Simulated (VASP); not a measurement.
# SmAuSe3 (Pm-3m) in VASP: a series of runs, part 3 of 3

VASP 6.6.1. The steps go on from the part before.

## 4. Relaxation of cell and atoms, PBE

INCAR

```
PREC = Accurate
ENCUT = 500
EDIFF = 1E-7
ISMEAR = 0
SIGMA = 0.1
LREAL = F
LASPH = T
NELM = 200
ALGO = Normal
ISIF = 3
LWAVE = F
LCHARG = F
GGA = PE
IBRION = 2
NSW = 90
EDIFFG = -0.04
GGA_COMPAT = F
NELMIN = 4
LMAXMIX = 6
```

KPOINTS

```
Automatic mesh
0
Gamma
  4 4 4
```

POSCAR

```
SmAuSe3
1.0
    4.8144349000      0.0000000000      0.0000000000
    0.0000000000      4.8144349000      0.0000000000
    0.0000000000      0.0000000000      4.8144349000
Sm Se Au
1 3 1
Direct
    0.0000000000      0.0000000000      0.0000000000
    0.0000000000      0.5000000000      0.5000000000
    0.5000000000      0.0000000000      0.5000000000
    0.5000000000      0.5000000000      0.0000000000
    0.5000000000      0.5000000000      0.5000000000
```

Potentials or basis: VASP PAW PBE potentials, release 64 (Sm_3, Se, Au), 4f in core.

Run with:

```console
> cat potpaw_PBE.64/Sm_3/POTCAR potpaw_PBE.64/Se/POTCAR potpaw_PBE.64/Au/POTCAR > POTCAR
> mpirun -np 1 vasp_std > vasp.out
```

OUTCAR:

```text
PREC = Accurate
   ENCUT = 500
   EDIFF = 1E-7
   ISMEAR = 0
   LREAL = F
   LASPH = T
   NELM = 200
   ISIF = 3
   GGA = PE
   IBRION = 2
   NSW = 90
   EDIFFG = -0.04
   NELMIN = 4

 ion  position               nearest neighbor table
   1  0.000  0.000  0.000-
   2  0.000  0.500  0.500-   5 2.41   5 2.41
   3  0.500  0.000  0.500-   5 2.41   5 2.41
   4  0.500  0.500  0.000-   5 2.41   5 2.41
   5  0.500  0.500  0.500-   2 2.41   3 2.41   4 2.41   4 2.41   3 2.41   2 2.41

  LATTYP: Found a simple cubic cell.
 ALAT       =     4.8144349000

  Lattice vectors:

 A1 = (   4.8144349000,   0.0000000000,   0.0000000000)
 A2 = (   0.0000000000,   4.8144349000,   0.0000000000)
 A3 = (   0.0000000000,   0.0000000000,   4.8144349000)

Analysis of symmetry for initial positions (statically):
[... 171 lines left out ...]
 cond. band min:       6.3166975295   @ k =   0.2500   0.2500   0.2500
 fundamental gap:      0.0799856793
 Fermi energy:         6.2375654162

 k-point     1 :       0.0000    0.0000    0.0000
  band No.  band energies     occupation
      1     -36.9121      2.00000
      2     -16.1566      2.00000
      3     -16.1566      2.00000
      4     -16.1566      2.00000
      5      -9.3741      2.00000
      6      -7.4907      2.00000
[... 336 lines left out ...]
--------------------------------------- Ionic step        3  -------------------------------------------

 number of electron      40.0000004 magnetization

 Free energy of the ion-electron system (eV)
  ---------------------------------------------------
  ext. energy  EPLUGINS =         0.00000000
  ---------------------------------------------------
  free energy    TOTEN  =       -20.33079923 eV

  energy without entropy =      -20.31337713  energy(sigma->0) =      -20.32208818

 E-fermi :   4.5095     XC(G=0):  -9.7500

 val. band max:        4.4614592521   @ k =   0.5000   0.5000   0.2500
 cond. band min:       4.6036703105   @ k =   0.2500   0.2500   0.2500
 fundamental gap:      0.1422110584
 Fermi energy:         4.5095228380

 k-point     1 :       0.0000    0.0000    0.0000
  band No.  band energies     occupation
      1     -38.8988      2.00000
      2     -18.0887      2.00000
      3     -18.0887      2.00000
      4     -18.0887      2.00000
      5      -9.8079      2.00000
      6      -8.3347      2.00000
[... 291 lines left out ...]
  FREE ENERGIE OF THE ION-ELECTRON SYSTEM (eV)
  ---------------------------------------------------
  free  energy   TOTEN  =       -20.3307992266 eV

  energy  without entropy=      -20.3133771349  energy(sigma->0) =      -20.32208818

 reached required accuracy - stopping structural energy minimisation
```

OSZICAR:

```text
N       E                     dE             d eps       ncg     rms          rms(c)
DAV:   1     0.257671267634E+03    0.25767E+03   -0.17822E+04   480   0.145E+03
DAV:   2    -0.689026125170E+01   -0.26456E+03   -0.26080E+03   576   0.309E+02
DAV:   3    -0.214200915977E+02   -0.14530E+02   -0.14446E+02   600   0.651E+01
[... 35 lines left out ...]
DAV:   7    -0.203308121579E+02   -0.50494E-03   -0.85504E-04   544   0.174E-01    0.276E-02
DAV:   8    -0.203308030824E+02    0.90754E-05   -0.83883E-05   576   0.397E-02    0.187E-02
DAV:   9    -0.203308004349E+02    0.26475E-05   -0.16256E-05   640   0.183E-02    0.735E-03
DAV:  10    -0.203307991939E+02    0.12410E-05   -0.11638E-05   552   0.133E-02    0.233E-03
DAV:  11    -0.203307992266E+02   -0.32785E-07   -0.58290E-07   488   0.414E-03
   3 F= -.20330799E+02 E0= -.20322088E+02  d E =-.739043E+00
```

CONTCAR:

```text
SmAuSe3
   1.00000000000000
     5.0646493472608292    0.0000000000000000   -0.0000000000000000
     0.0000000000000000    5.0646493472608292    0.0000000000000000
    -0.0000000000000000    0.0000000000000000    5.0646493472608292
  Sm              Se              Au
     1     3     1
Direct
     0.0000000000000000    0.0000000000000000    0.0000000000000000
     0.0000000000000000    0.5000000000000000    0.5000000000000000
     0.5000000000000000    0.0000000000000000    0.5000000000000000
     0.5000000000000000    0.5000000000000000    0.0000000000000000
     0.5000000000000000    0.5000000000000000    0.5000000000000000

  0.00000000E+00  0.00000000E+00  0.00000000E+00
  0.00000000E+00  0.00000000E+00  0.00000000E+00
  0.00000000E+00  0.00000000E+00  0.00000000E+00
  0.00000000E+00  0.00000000E+00  0.00000000E+00
  0.00000000E+00  0.00000000E+00  0.00000000E+00
```

Run time: 87 s. Hardware: 1 thread of Intel Xeon Platinum 8259CL at 2.50GHz (Skylake/Cascade Lake), shared host; peak memory 0.23 GiB.

Results:

| Property | Result |
| --- | --- |
| Free energy | -20.3308 eV |
| Relaxed volume | 25.98 Å³/atom |
| Relaxed cell | a = 5.065 Å, b = 5.065 Å, c = 5.065 Å, α = 90.00°, β = 90.00°, γ = 90.00° |
| Space group after relaxing (to 0.1 Å) | Pm-3m (No. 221) |
| Energy gained by relaxing | 147.8 meV/atom |
| Ionic steps | 3 |
| Pressure after relaxing | -0.2 GPa |
| Band gap on the k mesh | zero (bands 20 and 21 overlap by 2.31 eV) |

Step by step:
```tsv
step	energy change (eV)	largest force (eV/Å)	pressure (GPa)	volume (Å³)
1	0.0000	0.0000	15.14	111.59
2	-0.2317	0.0000	-7.23	149.24
3	-0.7390	0.0000	-0.17	129.91
```

Final structure:
```cif
data_structure
_symmetry_space_group_name_H-M 'P 1'
_symmetry_Int_Tables_number 1
_cell_length_a 5.0646
_cell_length_b 5.0646
_cell_length_c 5.0646
_cell_angle_alpha 90.000
_cell_angle_beta 90.000
_cell_angle_gamma 90.000
_cell_volume 129.91
loop_
_atom_site_label
_atom_site_type_symbol
_atom_site_fract_x
_atom_site_fract_y
_atom_site_fract_z
_atom_site_occupancy
Sm1 Sm 0.00000 0.00000 0.00000 1
Se1 Se 0.00000 0.50000 0.50000 1
Se2 Se 0.50000 0.00000 0.50000 1
Se3 Se 0.50000 0.50000 0.00000 1
Au1 Au 0.50000 0.50000 0.50000 1
```

Caveat: the volume moved by over 15 % at a fixed basis, so the end points are rough; spin-orbit coupling is left out, which moves the levels of the heavy elements; the 4f electrons are frozen in the core, so they carry no moment and show no levels; the run has no spin polarisation.

## 5. Single point, PBE

This run uses another cell than the first one, of 25.81 Å³/atom.

INCAR

```
  PREC = Accurate
  ENCUT = 500
  EDIFF = 1E-6
  ISMEAR = 0
  SIGMA = 0.1
  LREAL = False
  LASPH = True
  NELM = 200
  ALGO = Normal
  ISIF = 2
  LWAVE = False
  LCHARG = False
  GGA = PE
  NBANDS = 28
  GGA_COMPAT = False
  LMAXMIX = 6
```

KPOINTS

```
Automatic mesh
0
Gamma
  8 8 8
```

Edit POSCAR of step 4 so:

```diff
@@ -2,5 +2,5 @@
 1.0
-    4.8144349000      0.0000000000      0.0000000000
-    0.0000000000      4.8144349000      0.0000000000
-    0.0000000000      0.0000000000      4.8144349000
+    5.0532696769      0.0000000000      0.0000000000
+    0.0000000000      5.0532696769      0.0000000000
+    0.0000000000      0.0000000000      5.0532696769
 Sm Se Au
```

Run with:

```console
> cat potpaw_PBE.64/Sm_3/POTCAR potpaw_PBE.64/Se/POTCAR potpaw_PBE.64/Au/POTCAR > POTCAR
> mpirun -np 1 vasp_std > vasp.out
```

It took 1.8 min on 1 thread of Intel Xeon Platinum 8259CL at 2.50GHz (Skylake/Cascade Lake), shared host; peak memory 0.32 GiB.

Results (log left out):

```
Free energy            : -20.4905 eV
Pressure               : 0.0 GPa
Band gap on the k mesh : zero (bands 20 and 21 overlap by 2.73 eV)
```

Levels at points of the mesh, in eV from the Fermi level:
| k point | band 16 | band 17 | band 18 | band 19 | band 20 | band 21 | band 22 | band 23 | band 24 | band 25 |
| --- | --- | --- | --- | --- | --- | --- | --- | --- | --- | --- |
| (0.00, 0.00, 0.00) | -1.22 | -1.22 | -1.22 | -0.54 | -0.54 | -0.54 | -0.19 | 0.84 | 0.84 | 1.43 |
| (0.50, 0.00, 0.00) | -2.37 | -1.75 | -1.09 | -1.09 | -1.04 | -1.04 | 1.44 | 1.73 | 2.78 | 3.13 |
| (0.50, 0.50, 0.00) | -2.19 | -2.19 | -1.51 | -1.51 | -0.12 | 1.78 | 1.78 | 2.82 | 3.10 | 3.24 |
| (0.50, 0.50, 0.50) | -2.12 | 0.23 | 0.23 | 0.23 | 1.28 | 1.60 | 1.60 | 1.60 | 2.09 | 2.09 |

Caveat: spin-orbit coupling is left out, which moves the levels of the heavy elements; the 4f electrons are frozen in the core, so they carry no moment and show no levels; the run has no spin polarisation. With open d or f shells a metallic result of PBE can be an artefact of self-interaction; +U or a hybrid may open a gap.

## 6. Single point, PBE, collinear spin

INCAR

```
SYSTEM = SmAuSe3
ALGO = Normal ; EDIFF = 1E-6
ENCUT = 500 ; GGA = PE
GGA_COMPAT = .FALSE. ; ISIF = 2
ISMEAR = 0 ; ISPIN = 2
LASPH = .TRUE. ; LCHARG = .FALSE.
LMAXMIX = 6 ; LORBIT = 11
LREAL = .FALSE. ; LWAVE = .FALSE.
MAGMOM = 0 0 0 0 1 ; NBANDS = 32
NELM = 200 ; PREC = Accurate
SIGMA = 0.1
```

KPOINTS

```
k-points
0
G
  4 4 4
  0 0 0
```

Edit POSCAR of step 5 so:

```diff
@@ -2,5 +2,5 @@
 1.0
-    5.0532696769      0.0000000000      0.0000000000
-    0.0000000000      5.0532696769      0.0000000000
-    0.0000000000      0.0000000000      5.0532696769
+    4.8144349000      0.0000000000      0.0000000000
+    0.0000000000      4.8144349000      0.0000000000
+    0.0000000000      0.0000000000      4.8144349000
 Sm Se Au
```

Potentials or basis: VASP PAW PBE potentials, release 64 (Sm_3, Se, Au), 4f in core.

Run with:

```console
> cat potpaw_PBE.64/Sm_3/POTCAR potpaw_PBE.64/Se/POTCAR potpaw_PBE.64/Au/POTCAR > POTCAR
> mpirun -np 1 vasp_std > vasp.out
```

Wall time 88 s (1 thread of Intel Xeon Platinum 8259CL at 2.50GHz (Skylake/Cascade Lake), shared host); peak memory 0.27 GiB.

The run converged. Its results:

| Item | Value |
| --- | --- |
| Free energy | -19.5918 eV |
| Pressure | 15.1 GPa |
| Band gap on the k mesh | zero (filled and empty bands overlap) |
| Net moment | 0.00 μB per cell |
| Valence electrons inside the program's atomic spheres | Sm 8.64; Se 3.92; Au 10.06 |

Levels at points of the mesh, in eV from the Fermi level:
Spin up:
| k point | band 17 | band 18 | band 19 | band 20 | band 21 | band 22 | band 23 | band 24 |
| --- | --- | --- | --- | --- | --- | --- | --- | --- |
| (0.00, 0.00, 0.00) | -2.25 | -2.25 | -1.33 | -1.33 | -1.33 | -1.00 | 0.10 | 0.10 |
| (0.50, 0.00, 0.00) | -2.39 | -2.04 | -2.04 | -1.90 | -1.90 | 0.78 | 1.22 | 2.59 |
| (0.50, 0.50, 0.00) | -3.30 | -2.50 | -2.50 | -0.86 | 1.27 | 1.39 | 2.67 | 3.17 |
| (0.50, 0.50, 0.50) | -0.41 | -0.41 | -0.41 | 0.61 | 1.13 | 1.13 | 1.13 | 1.69 |
Spin down:
| k point | band 18 | band 19 | band 20 | band 21 | band 22 | band 23 |
| --- | --- | --- | --- | --- | --- | --- |
| (0.00, 0.00, 0.00) | -2.25 | -1.33 | -1.33 | -1.33 | -1.00 | 0.10 |
| (0.50, 0.00, 0.00) | -2.04 | -2.04 | -1.90 | -1.90 | 0.78 | 1.22 |
| (0.50, 0.50, 0.00) | -2.50 | -2.50 | -0.86 | 1.27 | 1.39 | 2.67 |
| (0.50, 0.50, 0.50) | -0.41 | -0.41 | 0.61 | 1.13 | 1.13 | 1.13 |

Caveat: the magnetic or orbital state may not be the lowest; the cell stands under pressure; spin-orbit coupling is left out, which moves the levels of the heavy elements; the 4f electrons are frozen in the core, so they carry no moment and show no levels.

## 7. Overview

```tsv
task	spin	cell	k mesh	gap on the mesh (eV)	pressure (GPa)
single point	off	a = 4.814 Å, 5 atoms	4 × 4 × 4	none	15.1
single point	off	a = 5.057 Å, 5 atoms	4 × 4 × 4	none	0.2
relaxation of cell and atoms	off	relaxed from a = 4.814 Å, 5 atoms	4 × 4 × 4	none	-0.2
single point	off	a = 5.053 Å, 5 atoms	8 × 8 × 8	none	0.0
single point	collinear	a = 4.814 Å, 5 atoms	4 × 4 × 4	none	15.1
```

Alike in all rows: level PBE; potentials or basis VASP PAW PBE potentials, release 64 (Sm_3, Se, Au), 4f in core; cutoff (eV) 500; smearing gaussian 0.1 eV.

Caveats: spin-orbit coupling is left out, which moves the levels of the heavy elements; the 4f electrons are frozen in the core, so they carry no moment and show no levels; the cell stands under pressure (at least some runs); the volume moved by over 15 % at a fixed basis, so the end points are rough (at least some runs); the magnetic or orbital state may not be the lowest (at least some runs).

Absolute energies hang on the potentials; compare differences alone.
